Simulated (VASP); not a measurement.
# BaTiO3 (R3m) in VASP: a series of runs

The runs below take BaTiO3 through single point, with PBEsol.

Everything below comes from runs of VASP 6.6.1. Logs are shortened: lines on timing, memory, paths and dates and some standing lists are left out, and cuts for length are marked.

### 1 The cell of the first run

The structure is trigonal, space group R3m (No. 160). Conventional cell: a = 5.572 Å, b = 5.572 Å, c = 6.833 Å, α = 90.00°, β = 90.00°, γ = 120.00°. Within 3.6 Å of Ba (site symmetry 3m) lie 12 O at 2.75 to 2.83 Å and 8 Ti at 3.36 to 3.47 Å. Ti (site symmetry 3m) has 6 O at 1.90 to 2.04 Å within 2.5 Å. O (site symmetry m) has 2 Ti at 1.90 to 2.04 Å within 2.5 Å.

### 2 Single point, PBEsol

Contents of INCAR:

```
SYSTEM = BaTiO3
PREC = Accurate
ENCUT = 1340
EDIFF = 1E-6
ISMEAR = 0
SIGMA = 0.01
LREAL = .FALSE.
LASPH = .TRUE.
NELM = 120
ALGO = Normal
ISIF = 2
LWAVE = .FALSE.
LCHARG = .FALSE.
GGA = PS
NBANDS = 28
GGA_COMPAT = .FALSE.
```

Contents of KPOINTS:

```
Automatic mesh
0
G
  6 6 6
  0 0 0
```

Contents of POSCAR:

```
BaTiO3
1.0
    2.7860501040      1.6085267775      2.2775878079
   -2.7860501040      1.6085267775      2.2775878079
    0.0000000000     -3.2170535550      2.2775878079
Ba Ti O
1 1 3
Direct
    0.0002468753      0.0002468753      0.0002468753
    0.4927193027      0.4927193027      0.4927193027
    0.5078037554      0.5078037554      0.0106263112
    0.0106263112      0.5078037554      0.5078037554
    0.5078037554      0.0106263112      0.5078037554
```

Potentials or basis: VASP PAW PBE potentials, release 64 (Ba_sv, Ti_sv, O_h).

The run is started by

```sh
$ cat potpaw_PBE.64/Ba_sv/POTCAR potpaw_PBE.64/Ti_sv/POTCAR potpaw_PBE.64/O_h/POTCAR > POTCAR
$ mpirun -np 1 vasp_std > vasp.out
```

OUTCAR:

```text
SYSTEM = BaTiO3
   PREC = Accurate
   ENCUT = 1340
   EDIFF = 1E-6
   ISMEAR = 0
   LREAL = .FALSE.
   LASPH = .TRUE.
   NELM = 120
   ISIF = 2
   GGA = PS

 ion  position               nearest neighbor table
   1  0.000  0.000  0.000-   3 2.75   4 2.75   5 2.75   4 2.79   5 2.79   5 2.79   4 2.79   3 2.79
                             3 2.79   3 2.83   4 2.83   5 2.83   2 3.36   2 3.40   2 3.40   2 3.40
   2  0.493  0.493  0.493-   3 1.90   4 1.90   5 1.90   3 2.04   4 2.04   5 2.04   1 3.36   1 3.40
                             1 3.40   1 3.40   1 3.43   1 3.43   1 3.43   1 3.47
   3  0.508  0.508  0.011-   2 1.90   2 2.04   1 2.75   1 2.79   1 2.79   1 2.83
   4  0.011  0.508  0.508-   2 1.90   2 2.04   1 2.75   1 2.79   1 2.79   1 2.83
   5  0.508  0.011  0.508-   2 1.90   2 2.04   1 2.75   1 2.79   1 2.79   1 2.83

  LATTYP: Found a trigonal (rhomboedric) cell.
 ALAT       =     3.9416798194
 COS(alpha) =     0.0008167320

  Lattice vectors:

 A1 = (   2.7860501040,   1.6085267775,   2.2775878079)
 A2 = (  -2.7860501040,   1.6085267775,   2.2775878079)
 A3 = (   0.0000000000,  -3.2170535550,   2.2775878079)

Analysis of symmetry for initial positions (statically):
=====================================================================
 Subroutine PRICEL returns:
 Original cell was already a primitive cell.

 Routine SETGRP: Setting up the symmetry group for a
 trigonal (rhombohedral) supercell.

 Subroutine GETGRP returns: Found  6 space group operations
 (whereof  6 operations were pure point group operations)
 out of a pool of 12 trial point group operations.

The static configuration has the point symmetry C_3v.

Analysis of symmetry for dynamics (positions and initial velocities):
=====================================================================
 Subroutine PRICEL returns:
 Original cell was already a primitive cell.

 Routine SETGRP: Setting up the symmetry group for a
 trigonal (rhombohedral) supercell.

 Subroutine GETGRP returns: Found  6 space group operations
 (whereof  6 operations were pure point group operations)
 out of a pool of 12 trial point group operations.

The dynamic configuration has the point symmetry C_3v.

 Subroutine INISYM returns: Found  6 space group operations
 (whereof  6 operations are pure point group operations),
 and found     1 'primitive' translations

----------------------------------------------------------------------------------------

                                     Primitive cell

  volume of cell :      61.2412

  direct lattice vectors                    reciprocal lattice vectors
     2.786050104  1.608526778  2.277587808     0.179465545  0.103614481  0.146353670
    -2.786050104  1.608526778  2.277587808    -0.179465545  0.103614481  0.146353670
     0.000000000 -3.217053555  2.277587808     0.000000000 -0.207228961  0.146353670

  length of vectors
     3.941679819  3.941679819  3.941679819     0.253699111  0.253699111  0.253699111

  position of ions in fractional coordinates (direct lattice)
     0.000246875  0.000246875  0.000246875
     0.492719303  0.492719303  0.492719303
     0.507803755  0.507803755  0.010626311
     0.010626311  0.507803755  0.507803755
     0.507803755  0.010626311  0.507803755

  ion indices of the primitive-cell ions
   primitive index   ion index
                 1           1
                 2           2
                 3           3
                 4           4
                 5           5

----------------------------------------------------------------------------------------

 KPOINTS: Automatic mesh

Automatic generation of k-mesh.
 Grid dimensions read from file:
 generate k-points for:    6    6    6

 Generating k-lattice:

  Cartesian coordinates                     Fractional coordinates (reciprocal lattice)
     0.029910924  0.017269080  0.024392278     0.166666667  0.000000000  0.000000000
    -0.029910924  0.017269080  0.024392278     0.000000000  0.166666667  0.000000000
     0.000000000 -0.034538160  0.024392278     0.000000000  0.000000000  0.166666667

  Length of vectors
     0.042283185  0.042283185  0.042283185

  Shift w.r.t. Gamma in fractional coordinates (k-lattice)
     0.000000000  0.000000000  0.000000000

 Subroutine IBZKPT returns following result:
 ===========================================

 Found     32 irreducible k-points:

 Following reciprocal coordinates:
            Coordinates               Weight
  0.000000  0.000000  0.000000      1.000000
  0.166667  0.000000  0.000000      6.000000
  0.333333  0.000000  0.000000      6.000000
  0.500000 -0.000000  0.000000      3.000000
  0.166667  0.166667  0.000000      6.000000
  0.333333  0.166667  0.000000     12.000000
[... 16 lines left out ...]
  0.500000  0.500000  0.166667      6.000000
 -0.333333  0.500000  0.166667     12.000000
 [... further k-points ...]
   k-points           NKPTS =     32   k-points in BZ     NKDIM =     32   number of bands    NBANDS=     28
   number of dos      NEDOS =    301   number of ions     NIONS =      5
   total plane-waves  NPLWV = 110592
   dimension x,y,z NGX =    48 NGY =   48 NGZ =   48
   dimension x,y,z NGXF=    96 NGYF=   96 NGZF=   96
   ions per type =               1   1   3
   NGX,Y,Z   is equivalent  to a cutoff of  20.24, 20.24, 20.24 a.u.
   NGXF,Y,Z  is equivalent  to a cutoff of  40.49, 40.49, 40.49 a.u.
 SYSTEM =  BaTiO3
   PREC   = accura    normal or accurate (medium, high low for compatibility)
   ISTART =      0    job   : 0-new  1-cont  2-samecut
   ICHARG =      2    charge: 1-file 2-atom 10-const
   ISPIN  =      1    spin polarized calculation?
   LNONCOLLINEAR =      F non collinear calculations
   LSORBIT =      F    spin-orbit coupling
   LASPH  =      T    aspherical Exc in radial PAW
   ENCUT  = 1340.0 eV  98.49 Ry    9.92 a.u.  11.76 11.76 11.76*2*pi/ulx,y,z
   NELM   =    120;   NELMIN=  2; NELMDL= -5     # of ELM steps
   EDIFF  = 0.1E-05   stopping-criterion for ELM
   LREAL  =      F    real-space projection
   EDIFFG = 0.1E-04   stopping-criterion for IOM
   NSW    =      0    number of steps for IOM
   IBRION =     -1    ionic relax: 0-MD 1-quasi-New 2-CG
   NFREE  =      0    steps in history (QN), initial steepest desc. (CG)
   ISIF   =      2    stress and relaxation
   ISYM   =      2    0-nonsym 1-usesym 2-fastsym
   POTIM  = 0.5000    time-step for ionic-motion
   TEBEG  =    0.0;   TEEND  =   0.0 temperature during run
   PSTRESS=    0.0 pullay stress
   NELECT =      40.0000    total number of electrons
   NUPDOWN=      -1.0000    fix difference up-down
   EMIN   =  10.00;   EMAX   =-10.00  energy-range for DOS
   EFERMI =   0.00;   METHOD = LEGACY
   ISMEAR =     0;   SIGMA  =   0.01  broadening in eV -4-tet -1-fermi 0-gaus
   EFERMI_NEDOS =   21; number of points for ismear=-14 and -15
   IALGO  =     38    algorithm
   IMIX   =      4    mixing-type and parameters
     AMIX     =   0.40;   BMIX     =  1.00
     AMIX_MAG =   1.60;   BMIX_MAG =  1.00
  volume/ion in A,a.u.               =      12.25        82.66
  Fermi-wavevector in a.u.,A,eV,Ry     =   1.420410  2.684185 27.450621  2.017564
  Thomas-Fermi vector in A             =   2.541328
   LORBIT       =      0    0 simple, 1 ext, 2 COOP (PROOUT), +10 PAW based schemes
   GGA     = PS    functional components
   LHFCALC =     F    Hartree Fock is set to
   AEXX    =    0.0000 exact exchange contribution
   IVDW    =     0    specifies the selected vdW correction
   LEPSILON=     F    determine dielectric tensor
   LRPA    =     F    only Hartree local field effects (RPA)
 non-spin polarized calculation
 Gauss-broadening in eV      SIGMA  =   0.01
  energy-cutoff  :     1340.00
  volume of cell :       61.24
 maximum number of plane-waves:      6859
   NGX = 23   NGY = 23   NGZ = 23

 number of electron      40.0000001 magnetization

 Free energy of the ion-electron system (eV)
  ---------------------------------------------------
  ext. energy  EPLUGINS =         0.00000000
  ---------------------------------------------------
  free energy    TOTEN  =       -41.96902762 eV

  energy without entropy =      -41.96902762  energy(sigma->0) =      -41.96902762

 E-fermi :   4.6225     XC(G=0): -11.7608

 val. band max:        4.4051347973   @ k =   0.5000   0.5000   0.5000
 cond. band min:       6.4280349085   @ k =   0.0000   0.0000   0.0000
 fundamental gap:      2.0229001112
 Fermi energy:         4.6224588443

 k-point     1 :       0.0000    0.0000    0.0000
  band No.  band energies     occupation
      1     -51.6519      2.00000
      2     -28.0201      2.00000
      3     -28.0201      2.00000
      4     -28.0163      2.00000
      5     -20.2482      2.00000
      6     -12.4839      2.00000
[... 20 lines left out ...]
     27       9.3877      0.00000
     28      12.1103      0.00000

 k-point     2 :       0.1667    0.0000    0.0000
  band No.  band energies     occupation
      1     -51.6515      2.00000
      2     -28.0362      2.00000
      3     -28.0194      2.00000
      4     -28.0167      2.00000
      5     -20.2096      2.00000
      6     -12.5247      2.00000
[... 20 lines left out ...]
     27       9.9646      0.00000
     28      12.7871      0.00000

 k-point     3 :       0.3333    0.0000    0.0000
  band No.  band energies     occupation
      1     -51.6508      2.00000
      2     -28.0702      2.00000
      3     -28.0180      2.00000
      4     -28.0154      2.00000
      5     -20.1304      2.00000
      6     -12.7066      2.00000
[... 20 lines left out ...]
     27      11.3158      0.00000
     28      12.8668      0.00000

 k-point     4 :       0.5000   -0.0000    0.0000
  band No.  band energies     occupation
      1     -51.6505      2.00000
      2     -28.0871      2.00000
      3     -28.0173      2.00000
      4     -28.0147      2.00000
      5     -20.0897      2.00000
      6     -12.8187      2.00000
[... 578 lines left out ...]
     27      12.0336      0.00000
     28      13.1600      0.00000

 k-point    23 :       0.5000    0.5000    0.1667
  band No.  band energies     occupation
      1     -51.6488      2.00000
      2     -28.0824      2.00000
      3     -28.0799      2.00000
      4     -28.0297      2.00000
      5     -19.9729      2.00000
      6     -12.0086      2.00000
[... 20 lines left out ...]
     27      13.1616      0.00000
     28      13.5310      0.00000

 k-point    24 :      -0.3333    0.5000    0.1667
  band No.  band energies     occupation
      1     -51.6492      2.00000
      2     -28.0824      2.00000
      3     -28.0648      2.00000
      4     -28.0304      2.00000
      5     -19.9966      2.00000
      6     -12.2094      2.00000
[... 20 lines left out ...]
     27      12.7742      0.00000
     28      13.2745      0.00000

 [... further k-points ...]

------------------------ aborting loop because EDIFF is reached ----------------------------------------

  FORCE on cell =-STRESS in cart. coord.  units (eV):
  Direction    XX          YY          ZZ          XY          YZ          ZX
  --------------------------------------------------------------------------------------
  -------------------------------------------------------------------------------------
  Total        2.6470352      2.6470352      2.6636871      0.0000000      0.0000000      0.0000000
  in kB       69.2511028     69.2511028     69.6867479      0.0000000      0.0000000      0.0000000
  external PRESSURE =      69.3963179 kB  Pullay stress =       0.0000000 kB

 VOLUME and BASIS-vectors are now :
 -----------------------------------------------------------------------------
  energy-cutoff  :     1340.00
  volume of cell :       61.24
      direct lattice vectors                 reciprocal lattice vectors
     2.786050104  1.608526778  2.277587808     0.179465545  0.103614481  0.146353670
    -2.786050104  1.608526778  2.277587808    -0.179465545  0.103614481  0.146353670
     0.000000000 -3.217053555  2.277587808     0.000000000 -0.207228961  0.146353670

 POSITION                                       TOTAL-FORCE (eV/Angst)
 -----------------------------------------------------------------------------------
      0.00000      0.00000      0.00169        -0.000000     -0.000000      0.028669
      0.00000      0.00000      3.36663        -0.000000     -0.000000      0.008458
      0.00000      1.59945      2.33734        -0.000000     -0.003138     -0.012376
     -1.38516     -0.79972      2.33734         0.002718      0.001569     -0.012376
      1.38516     -0.79972      2.33734        -0.002718      0.001569     -0.012376
 -----------------------------------------------------------------------------------
    total drift:                                0.000000     -0.000001      0.000647

  FREE ENERGIE OF THE ION-ELECTRON SYSTEM (eV)
  ---------------------------------------------------
  free  energy   TOTEN  =       -41.9690276180 eV

  energy  without entropy=      -41.9690276180  energy(sigma->0) =      -41.96902762
```

Run time: 3.1 min. Hardware: 1 thread of Intel Xeon Platinum 8488C (Sapphire Rapids), shared host; peak memory 0.47 GiB.

Results:

* Free energy: -41.9690 eV
* Pressure: 6.9 GPa
* Largest force: 0.029 eV/Å
* Band gap on the k mesh: 2.02 eV (least direct gap 2.22 eV)

Forces in eV/Å, atoms in the order of the input:
```
Ba   0.000  0.000  0.029
Ti   0.000  0.000  0.008
O    0.000 -0.003 -0.012
O    0.003  0.002 -0.012
O   -0.003  0.002 -0.012
```

Levels at points of the mesh, in eV from the valence-band top:
```csv
k point,band 18,band 19,band 20,band 21,band 22,band 23
"(0.00, 0.00, 0.00)",-0.27,-0.19,-0.19,2.02,2.02,2.10
"(0.50, 0.00, 0.00)",-1.81,-0.82,-0.76,2.22,3.82,3.86
"(0.50, 0.50, 0.00)",-0.85,-0.84,-0.10,3.86,3.86,4.25
"(0.50, 0.50, 0.50)",-0.01,-0.01,0.00,4.51,4.57,4.57
```

Caveat: the cell stands under pressure; the PAW data sets were made with another functional, which shifts forces and pressure a little; spin-orbit coupling is left out, which moves the levels of the heavy elements. A k mesh can miss the band edges.

[end of part 1 of 2]
